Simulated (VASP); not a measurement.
# LiMg12 (a cell with a defect) in VASP: notebook, part 2 of 2

VASP 6.6.1. The steps go on from the part before.

## 3. Single point, PBE

Input file INCAR:

```
PREC     = Accurate       # precision mode
ENCUT    = 650            # plane-wave cutoff, eV
EDIFF    = 1E-6           # SCF threshold, eV
ISMEAR   = -1             # smearing method
SIGMA    = 0.1            # smearing width, eV
LREAL    = False          # projectors in reciprocal space
LASPH    = True           # aspherical terms in the spheres
NELM     = 120            # most SCF steps
ALGO     = Normal         # electronic algorithm
ISIF     = 2              # what is computed and relaxed
LWAVE    = False          # write WAVECAR
LCHARG   = True           # write CHGCAR
GGA      = PE             # functional
LELF     = True           # ELF
LVHAR    = True         
NBANDS   = 26             # bands
GGA_COMPAT= False
```

Input file KPOINTS:

```
Automatic mesh
0
Gamma
  4 3 4
```

Input file POSCAR:

```
LiMg12
1.0
    6.4200000000      0.0000000000      0.0000000000
   -4.8150000000      8.3398250000      0.0000000000
    0.0000000000      0.0000000000      5.2130400000
Mg Li
12 1
Direct
    0.0059353410     -0.0004737509      0.0115926599
    0.1390343482      0.1908059222      0.5125767307
   -0.0342582123      0.3110845851     -0.0509622025
    0.1668635910      0.5755099178      0.5512499425
   -0.0072116353      0.6532343305      0.0481308411
    0.1721448368      0.8926871967      0.5110321425
    0.4932059980     -0.0050721688     -0.0105790479
    0.6737444593      0.2350245958      0.4492069886
    0.5008393675      0.3128121993     -0.0535117705
    0.6989914079      0.5766672562      0.5478306324
    0.5282375337      0.6974479680     -0.0111854120
    0.6609278022      0.8896599149      0.4900482252
    0.3318191787      0.4427564128      1.2478198901
```

Potentials or basis: VASP PAW PBE potentials, release 64 (Mg, Li_sv).

Command:

```console
$ cat potpaw_PBE.64/Mg/POTCAR potpaw_PBE.64/Li_sv/POTCAR > POTCAR
$ mpirun -np 1 vasp_std > vasp.out
```

OUTCAR:

```text
PREC = Accurate
   ENCUT = 650
   EDIFF = 1E-6
   ISMEAR = -1
   LREAL = False
   LASPH = True
   NELM = 120
   ISIF = 2
   GGA = PE

 ion  position               nearest neighbor table
   1  0.006  1.000  0.012-  11 2.99   2 3.05   2 3.06   9 3.12  12 3.15   7 3.15   3 3.15   6 3.17
                             6 3.18   7 3.27   5 3.30  12 3.33
   2  0.139  0.191  0.513-  13 2.51   6 2.98  12 2.99   3 3.01   9 3.03   1 3.05   1 3.06   8 3.24
                             8 3.26   3 3.54   9 3.57   4 3.62
   3  0.966  0.311  0.949-  13 2.56   9 2.99   2 3.01   4 3.03   7 3.05   8 3.08   8 3.08   1 3.15
                             5 3.25   9 3.43   2 3.54
   4  0.167  0.576  0.551-  13 2.57  10 3.01   3 3.03  11 3.04   6 3.04   5 3.06   5 3.09  12 3.12
[... 924 lines left out ...]
      direct lattice vectors                 reciprocal lattice vectors
     6.420000000  0.000000000  0.000000000     0.155763240  0.089929945  0.000000000
    -4.815000000  8.339825000  0.000000000     0.000000000  0.119906593  0.000000000
     0.000000000  0.000000000  5.213040000     0.000000000  0.000000000  0.191826650

 POSITION                                       TOTAL-FORCE (eV/Angst)
 -----------------------------------------------------------------------------------
     -4.77461      8.33587      0.06043         0.001766     -0.005079     -0.013930
     -0.02613      1.59129      2.67208         0.002052      0.000787      0.002296
      4.70219      2.59439      4.94737         0.009351     -0.001555     -0.010866
     -1.69982      4.79965      2.87369         0.009218     -0.000342      0.006680
      3.22838      5.44786      0.25091         0.000617      0.004475     -0.004286
     -3.19312      7.44486      2.66403         0.001836      0.002846     -0.002356
     -1.62420      8.29752      5.15789        -0.000928     -0.002779      0.000454
      3.19380      1.96006      2.34173         0.001343     -0.004561      0.009346
      1.70920      2.60880      4.93408        -0.008948     -0.000872     -0.007110
      1.71087      4.80930      2.85586        -0.009593     -0.000833      0.009077
      0.03307      5.81659      5.15473        -0.001165     -0.000515     -0.006885
     -0.04056      7.41961      2.55464        -0.001493      0.001993      0.010874
     -0.00159      3.69251      1.29189        -0.004057      0.006435      0.006705
 -----------------------------------------------------------------------------------
    total drift:                               -0.000192     -0.000232      0.000019

  FREE ENERGIE OF THE ION-ELECTRON SYSTEM (eV)
  ---------------------------------------------------
  free  energy   TOTEN  =       -18.7551313191 eV

  energy  without entropy=      -18.5812012145  energy(sigma->0) =      -18.66816627
```

OSZICAR:

```text
N       E                     dE             d eps       ncg     rms          rms(c)
DAV:   1     0.487172860138E+02    0.48717E+02   -0.96285E+03  1352   0.924E+02
DAV:   2    -0.123923579296E+02   -0.61110E+02   -0.57534E+02  1586   0.132E+02
DAV:   3    -0.188122942482E+02   -0.64199E+01   -0.62475E+01  2262   0.246E+01
DAV:   4    -0.192055930957E+02   -0.39330E+00   -0.38620E+00  2030   0.660E+00
DAV:   5    -0.192117622957E+02   -0.61692E-02   -0.61645E-02  1850   0.893E-01    0.291E+00
DAV:   6    -0.188240139103E+02    0.38775E+00   -0.70834E-01  1654   0.257E+00    0.159E+00
DAV:   7    -0.187745215162E+02    0.49492E-01   -0.17160E-01  1734   0.131E+00    0.812E-01
DAV:   8    -0.187567282734E+02    0.17793E-01   -0.19128E-02  1766   0.561E-01    0.203E-01
DAV:   9    -0.187552030474E+02    0.15252E-02   -0.11975E-03  1702   0.161E-01    0.495E-02
DAV:  10    -0.187551265267E+02    0.76521E-04   -0.19965E-04  1786   0.552E-02    0.116E-02
DAV:  11    -0.187551293430E+02   -0.28163E-05   -0.17802E-05  1742   0.172E-02    0.369E-03
DAV:  12    -0.187551305964E+02   -0.12534E-05   -0.17958E-06  1164   0.528E-03    0.114E-03
DAV:  13    -0.187551313191E+02   -0.72273E-06   -0.21438E-07   818   0.243E-03
   1 F= -.18755131E+02 E0= -.18668166E+02  d E =-.173930E+00
```

Wall time 3.8 min (1 thread of Intel Xeon Platinum 8488C (Sapphire Rapids), shared host); peak memory 0.6 GiB.

What came out:

* Free energy: -18.7551 eV
* Pressure: 2.6 GPa
* Largest force: 0.015 eV/Å
* Band gap on the k mesh: zero (an odd number of electrons rules out a gap without spin polarisation)

Forces in eV/Å, atoms in the order of the input:
```
Mg   0.002 -0.005 -0.014
Mg   0.002  0.001  0.002
Mg   0.009 -0.002 -0.011
Mg   0.009  0.000  0.007
Mg   0.001  0.004 -0.004
Mg   0.002  0.003 -0.002
Mg  -0.001 -0.003  0.000
Mg   0.001 -0.005  0.009
Mg  -0.009 -0.001 -0.007
Mg  -0.010 -0.001  0.009
Mg  -0.001 -0.001 -0.007
Mg  -0.001  0.002  0.011
Li  -0.004  0.006  0.007
```

Levels at points of the mesh, in eV from the Fermi level:
```csv
k point,band 10,band 11,band 12,band 13,band 14,band 15,band 16,band 17
"(0.00, 0.00, 0.00)",-1.54,-0.49,-0.16,0.00,0.19,0.30,0.61,1.30
"(0.50, 0.00, 0.00)",-0.62,-0.53,-0.51,-0.35,-0.27,0.07,0.09,0.24
"(0.00, 0.00, 0.50)",-2.02,-1.80,-1.33,-1.17,-0.77,-0.45,0.85,0.99
"(0.50, 0.00, 0.50)",-1.07,-0.98,-0.91,-0.65,0.46,0.58,0.67,1.05
```
